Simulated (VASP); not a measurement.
# MoWSe3S (an interface model) (l.s) in VASP: single point with LDA

Aim: the single point of MoWSe3S (an interface model) (l.s) with LDA.

Everything below comes from runs of VASP 6.6.1. Logs are shortened: lines on timing, memory, paths and dates and some standing lists are left out, and cuts for length are marked.

## 1. The cell of the first run

The cell holds layers of an interface, 6 atoms: a = 3.214 Å, b = 3.214 Å, c = 24.560 Å, α = 90.00°, β = 90.00°, γ = 120.00°.

## 2. Single point, LDA

Contents of INCAR:

```
  PREC = Accurate
  ENCUT = 400
  EDIFF = 1E-6
  ISMEAR = 0
  SIGMA = 0.04
  LREAL = F
  LASPH = T
  NELM = 120
  ALGO = Normal
  ISIF = 2
  LWAVE = F
  LCHARG = F
  LDIPOL = T
  IDIPOL = 3
  DIPOL = 0.5 0.5 0.501
  GGA = CA
  NBANDS = 35
  GGA_COMPAT = F
  NELMDL = -8
```

Contents of KPOINTS:

```
Automatic mesh
0
Gamma
  12 12 1
```

Contents of POSCAR:

```
MoWSe3S
1.0
    3.2142827737      0.0000000000      0.0000000000
   -1.6071413868      2.7836505370      0.0000000000
    0.0000000000      0.0000000000     24.5600000000
Se W S Mo
3 1 1 1
Direct
    0.6666666667      0.3333333333      0.3061343679
    0.6666666667      0.3333333333      0.4428751194
    0.3333333333      0.6666666667      0.6938603316
    0.3333333333      0.6666666667      0.3744318573
    0.3333333333      0.6666666667      0.5640554358
    0.6666666667      0.3333333333      0.6255647120
```

Potentials or basis: VASP PAW LDA potentials, release 64 (Se, W_sv, S, Mo_sv).

On the command line:

```console
$ cat potpaw_LDA.64/Se/POTCAR potpaw_LDA.64/W_sv/POTCAR potpaw_LDA.64/S/POTCAR potpaw_LDA.64/Mo_sv/POTCAR > POTCAR
$ mpirun -np 1 vasp_std > vasp.out
```

OUTCAR:

```text
PREC = Accurate
   ENCUT = 400
   EDIFF = 1E-6
   ISMEAR = 0
   LREAL = F
   LASPH = T
   NELM = 120
   ISIF = 2
   GGA = CA
   NELMDL = -8

 ion  position               nearest neighbor table
   1  0.667  0.333  0.306-   4 2.50   4 2.50   4 2.50
   2  0.667  0.333  0.443-   4 2.50   4 2.50   4 2.50
   3  0.333  0.667  0.694-   6 2.50   6 2.50   6 2.50
   4  0.333  0.667  0.374-   1 2.50   1 2.50   1 2.50   2 2.50   2 2.50   2 2.50
   5  0.333  0.667  0.564-   6 2.39   6 2.39   6 2.39
   6  0.667  0.333  0.626-   5 2.39   5 2.39   5 2.39   3 2.50   3 2.50   3 2.50

  LATTYP: Found a hexagonal cell.
 ALAT       =     3.2142827737
 C/A-ratio  =     7.6408958792

  Lattice vectors:

 A1 = (   3.2142827737,   0.0000000000,   0.0000000000)
 A2 = (  -1.6071413868,   2.7836505370,   0.0000000000)
 A3 = (   0.0000000000,   0.0000000000,  24.5600000000)

Analysis of symmetry for initial positions (statically):
=====================================================================
 Subroutine PRICEL returns:
 Original cell was already a primitive cell.

 Routine SETGRP: Setting up the symmetry group for a
 hexagonal supercell.

 Subroutine GETGRP returns: Found  6 space group operations
 (whereof  6 operations were pure point group operations)
 out of a pool of 24 trial point group operations.

The static configuration has the point symmetry C_3v.

Analysis of symmetry for dynamics (positions and initial velocities):
=====================================================================
 Subroutine PRICEL returns:
 Original cell was already a primitive cell.

 Routine SETGRP: Setting up the symmetry group for a
 hexagonal supercell.

 Subroutine GETGRP returns: Found  6 space group operations
 (whereof  6 operations were pure point group operations)
 out of a pool of 24 trial point group operations.

The dynamic configuration has the point symmetry C_3v.

 Subroutine INISYM returns: Found  6 space group operations
 (whereof  6 operations are pure point group operations),
 and found     1 'primitive' translations

----------------------------------------------------------------------------------------

                                     Primitive cell

  volume of cell :     219.7491

  direct lattice vectors                    reciprocal lattice vectors
     3.214282774  0.000000000  0.000000000     0.311111396  0.179620248  0.000000000
    -1.607141387  2.783650537  0.000000000     0.000000000  0.359240496  0.000000000
     0.000000000  0.000000000 24.560000000     0.000000000  0.000000000  0.040716612

  length of vectors
     3.214282774  3.214282774 24.560000000     0.359240496  0.359240496  0.040716612

  position of ions in fractional coordinates (direct lattice)
     0.666666667  0.333333333  0.306134368
     0.666666667  0.333333333  0.442875119
     0.333333333  0.666666667  0.693860332
     0.333333333  0.666666667  0.374431857
     0.333333333  0.666666667  0.564055436
     0.666666667  0.333333333  0.625564712

  ion indices of the primitive-cell ions
   primitive index   ion index
                 1           1
                 2           2
                 3           3
                 4           4
                 5           5
                 6           6

----------------------------------------------------------------------------------------

 KPOINTS: Automatic mesh

Automatic generation of k-mesh.
 Grid dimensions read from file:
 generate k-points for:   12   12    1

 Generating k-lattice:

  Cartesian coordinates                     Fractional coordinates (reciprocal lattice)
     0.025925950  0.014968354  0.000000000     0.083333333  0.000000000  0.000000000
     0.000000000  0.029936708  0.000000000     0.000000000  0.083333333  0.000000000
     0.000000000  0.000000000  0.040716612     0.000000000  0.000000000  1.000000000

  Length of vectors
     0.029936708  0.029936708  0.040716612

  Shift w.r.t. Gamma in fractional coordinates (k-lattice)
     0.000000000  0.000000000  0.000000000

 Subroutine IBZKPT returns following result:
 ===========================================

 Found     19 irreducible k-points:

 Following reciprocal coordinates:
            Coordinates               Weight
  0.000000  0.000000  0.000000      1.000000
  0.083333  0.000000  0.000000      6.000000
  0.166667  0.000000  0.000000      6.000000
  0.250000  0.000000  0.000000      6.000000
  0.333333  0.000000  0.000000      6.000000
  0.416667  0.000000  0.000000      6.000000
[... 11 lines left out ...]
  0.333333  0.250000  0.000000     12.000000
  0.333333  0.333333  0.000000      2.000000
   k-points           NKPTS =     19   k-points in BZ     NKDIM =     19   number of bands    NBANDS=     35
   number of dos      NEDOS =    301   number of ions     NIONS =      6
   total plane-waves  NPLWV =  92160
   dimension x,y,z NGX =    24 NGY =   24 NGZ =  160
   dimension x,y,z NGXF=    48 NGYF=   48 NGZF=  320
   ions per type =               3   1   1   1
   NGX,Y,Z   is equivalent  to a cutoff of  12.41, 12.41, 10.83 a.u.
   NGXF,Y,Z  is equivalent  to a cutoff of  24.83, 24.83, 21.66 a.u.
 SYSTEM =  unknown system
   PREC   = accura    normal or accurate (medium, high low for compatibility)
   ISTART =      0    job   : 0-new  1-cont  2-samecut
   ICHARG =      2    charge: 1-file 2-atom 10-const
   ISPIN  =      1    spin polarized calculation?
   LNONCOLLINEAR =      F non collinear calculations
   LSORBIT =      F    spin-orbit coupling
   LASPH  =      T    aspherical Exc in radial PAW
   ENCUT  =  400.0 eV  29.40 Ry    5.42 a.u.   5.24  5.24 40.05*2*pi/ulx,y,z
   NELM   =    120;   NELMIN=  2; NELMDL= -8     # of ELM steps
   EDIFF  = 0.1E-05   stopping-criterion for ELM
   LREAL  =      F    real-space projection
   EDIFFG = 0.1E-04   stopping-criterion for IOM
   NSW    =      0    number of steps for IOM
   IBRION =     -1    ionic relax: 0-MD 1-quasi-New 2-CG
   NFREE  =      0    steps in history (QN), initial steepest desc. (CG)
   ISIF   =      2    stress and relaxation
   ISYM   =      2    0-nonsym 1-usesym 2-fastsym
   POTIM  = 0.5000    time-step for ionic-motion
   TEBEG  =    0.0;   TEEND  =   0.0 temperature during run
   PSTRESS=    0.0 pullay stress
   NELECT =      52.0000    total number of electrons
   NUPDOWN=      -1.0000    fix difference up-down
   EMIN   =  10.00;   EMAX   =-10.00  energy-range for DOS
   EFERMI =   0.00;   METHOD = LEGACY
   ISMEAR =     0;   SIGMA  =   0.04  broadening in eV -4-tet -1-fermi 0-gaus
   EFERMI_NEDOS =   21; number of points for ismear=-14 and -15
   IALGO  =     38    algorithm
   IMIX   =      4    mixing-type and parameters
     AMIX     =   0.40;   BMIX     =  1.00
     AMIX_MAG =   1.60;   BMIX_MAG =  1.00
  volume/ion in A,a.u.               =      36.62       247.16
  Fermi-wavevector in a.u.,A,eV,Ry     =   1.012590  1.913517 13.950573  1.025338
  Thomas-Fermi vector in A             =   2.145708
   LORBIT       =      0    0 simple, 1 ext, 2 COOP (PROOUT), +10 PAW based schemes
   GGA     = CA    functional components
   LHFCALC =     F    Hartree Fock is set to
   AEXX    =    0.0000 exact exchange contribution
   IVDW    =     0    specifies the selected vdW correction
   LEPSILON=     F    determine dielectric tensor
   LRPA    =     F    only Hartree local field effects (RPA)
 non-spin polarized calculation
 Gauss-broadening in eV      SIGMA  =   0.04
  energy-cutoff  :      400.00
  volume of cell :      219.75
 maximum number of plane-waves:      4028
 NGX is ok and might be reduce to    24
   NGX = 11   NGY = 11   NGZ = 81

 number of electron      51.9999998 magnetization

 dipolmoment           0.000000      0.000000     -0.026708 electrons x Angstroem

 Free energy of the ion-electron system (eV)
  ---------------------------------------------------
  ext. energy  EPLUGINS =         0.00000000
  ---------------------------------------------------
  free energy    TOTEN  =       -47.63698380 eV

  energy without entropy =      -47.63698380  energy(sigma->0) =      -47.63698380

 E-fermi :   1.4231     XC(G=0):  -6.2181

 val. band max:        1.1740389712   @ k =   0.0000   0.0000   0.0000
 cond. band min:       1.9698028407   @ k =   0.3333   0.3333   0.0000
 fundamental gap:      0.7957638695
 Fermi energy:         1.4231370450

 k-point     1 :       0.0000    0.0000    0.0000
  band No.  band energies     occupation
      1     -72.3162      2.00000
      2     -60.0496      2.00000
      3     -36.8917      2.00000
      4     -36.6760      2.00000
      5     -36.6760      2.00000
      6     -34.4283      2.00000
[... 27 lines left out ...]
     34       4.5385      0.00000
     35       5.3619      0.00000

 k-point     2 :       0.0833    0.0000    0.0000
  band No.  band energies     occupation
      1     -72.3152      2.00000
      2     -60.0473      2.00000
      3     -36.8876      2.00000
      4     -36.6970      2.00000
      5     -36.6809      2.00000
      6     -34.4234      2.00000
[... 27 lines left out ...]
     34       4.5508      0.00000
     35       5.5537      0.00000

 k-point     3 :       0.1667    0.0000    0.0000
  band No.  band energies     occupation
      1     -72.3124      2.00000
      2     -60.0410      2.00000
      3     -36.8765      2.00000
      4     -36.7540      2.00000
      5     -36.6942      2.00000
      6     -34.4100      2.00000
[... 27 lines left out ...]
     34       4.9706      0.00000
     35       5.9709      0.00000

 k-point     4 :       0.2500    0.0000    0.0000
  band No.  band energies     occupation
      1     -72.3086      2.00000
      2     -60.0323      2.00000
      3     -36.8612      2.00000
      4     -36.8310      2.00000
      5     -36.7122      2.00000
      6     -34.3917      2.00000
[... 27 lines left out ...]
     34       5.3717      0.00000
     35       6.5599      0.00000

 k-point     5 :       0.3333    0.0000    0.0000
  band No.  band energies     occupation
      1     -72.3048      2.00000
      2     -60.0236      2.00000
      3     -36.9069      2.00000
      4     -36.8460      2.00000
      5     -36.7303      2.00000
      6     -34.4610      2.00000
[... 448 lines left out ...]
 k-point    17 :       0.2500    0.2500    0.0000
  band No.  band energies     occupation
      1     -72.3010      2.00000
      2     -60.0150      2.00000
      3     -36.9255      2.00000
      4     -36.8307      2.00000
      5     -36.8063      2.00000
      6     -34.4825      2.00000
[... 27 lines left out ...]
     34       6.0308      0.00000
     35       7.4250      0.00000

 k-point    18 :       0.3333    0.2500    0.0000
  band No.  band energies     occupation
      1     -72.2996      2.00000
      2     -60.0118      2.00000
      3     -36.9291      2.00000
      4     -36.8371      2.00000
      5     -36.8251      2.00000
      6     -34.4869      2.00000
[... 27 lines left out ...]
     34       6.1902      0.00000
     35       6.9484      0.00000

 k-point    19 :       0.3333    0.3333    0.0000
  band No.  band energies     occupation
      1     -72.2991      2.00000
      2     -60.0106      2.00000
      3     -36.9048      2.00000
      4     -36.8742      2.00000
      5     -36.8231      2.00000
      6     -34.4616      2.00000
[... 27 lines left out ...]
     34       6.4006      0.00000
     35       7.1332      0.00000

------------------------ aborting loop because EDIFF is reached ----------------------------------------

 vacuum level on the upper side and lower side of the slab       (xc-potential included)        -0.451         0.071

  FORCE on cell =-STRESS in cart. coord.  units (eV):
  Direction    XX          YY          ZZ          XY          YZ          ZX
  --------------------------------------------------------------------------------------
  -------------------------------------------------------------------------------------
  Total        0.3860721      0.3860721      0.4169638      0.0000000      0.0000000      0.0000000
  in kB        2.8148280      2.8148280      3.0400576      0.0000000      0.0000000      0.0000000
  external PRESSURE =       2.8899046 kB  Pullay stress =       0.0000000 kB

 VOLUME and BASIS-vectors are now :
 -----------------------------------------------------------------------------
  energy-cutoff  :      400.00
  volume of cell :      219.75
      direct lattice vectors                 reciprocal lattice vectors
     3.214282774  0.000000000  0.000000000     0.311111396  0.179620248  0.000000000
    -1.607141387  2.783650537  0.000000000     0.000000000  0.359240496  0.000000000
     0.000000000  0.000000000 24.560000000     0.000000000  0.000000000  0.040716612

 POSITION                                       TOTAL-FORCE (eV/Angst)
 -----------------------------------------------------------------------------------
      1.60714      0.92788      7.51866         0.000000      0.000000     -0.108103
      1.60714      0.92788     10.87701        -0.000000      0.000000      0.105584
     -0.00000      1.85577     17.04121        -0.000000      0.000000      0.079323
     -0.00000      1.85577      9.19605        -0.000000      0.000000      0.000124
     -0.00000      1.85577     13.85320         0.000000      0.000000     -0.018977
      1.60714      0.92788     15.36387         0.000000     -0.000000     -0.057951
 -----------------------------------------------------------------------------------
    total drift:                               -0.000000      0.000000     -0.000232

  FREE ENERGIE OF THE ION-ELECTRON SYSTEM (eV)
  ---------------------------------------------------
  free  energy   TOTEN  =       -47.6369838013 eV

  energy  without entropy=      -47.6369838013  energy(sigma->0) =      -47.63698380

 vacuum level on the upper side and lower side of the slab         5.798         6.329
```

Wall time 2.5 min (1 thread of Intel Xeon Platinum 8375C at 2.90GHz (Ice Lake), shared host); peak memory 0.3 GiB.

What came out:

| Property | Result |
| --- | --- |
| Free energy | -47.6370 eV |
| Largest force | 0.108 eV/Å |
| Band gap on the k mesh | 0.80 eV, indirect (least direct gap 0.86 eV) |

Forces in eV/Å, atoms in the order of the input:
```
Se   0.000  0.000 -0.108
Se   0.000  0.000  0.106
Se   0.000  0.000  0.079
W    0.000  0.000  0.000
S    0.000  0.000 -0.019
Mo   0.000  0.000 -0.058
```

Caveat: spin-orbit coupling is left out, which moves the levels of the heavy elements.
